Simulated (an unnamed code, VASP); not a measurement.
One calculation of Hf, two programs

```
Hf
1.0
     3.18792    0.00000    0.00000
    -1.59396    2.76082    0.00000
     0.00000    0.00000   10.26773
Hf
4
Direct
  0.00000 0.00000 0.00000
  0.00000 0.00000 0.50000
  0.33333 0.66667 0.75000
  0.66667 0.33333 0.25000
```

Alike in both runs: task relaxation of cell and atoms; functional PBE; k mesh 18 × 18 × 6; occupations gaussian, width 0.1 eV; no spin polarisation.

```csv
,VASP,unnamed code
version,VASP 6.6.1,unnamed code
potentials or method,"VASP PAW PBE potentials, release 64 (Hf_pv)","scalar-relativistic, plane waves, PAW"
plane-wave cutoff (eV),600,420
valence electrons in the cell,40,104
```

```csv
,VASP,unnamed code,unnamed code less VASP
"gap on the k mesh at the Fermi level, each at its own relaxed structure (eV)",none,none,-
relaxed volume (Å³/atom),22.58,22.68,+0.092
relaxed length of the cell vector where the two differ most in proportion (Å),10.193,10.212,+0.0186
```

A gap of «none» marks a metal or a gap that the smearing closes. VASP's potentials hold 40 valence electrons a cell and the unnamed code's 104, so a difference there can come from the potentials and not from the codes.

Spin-orbit coupling is off throughout.
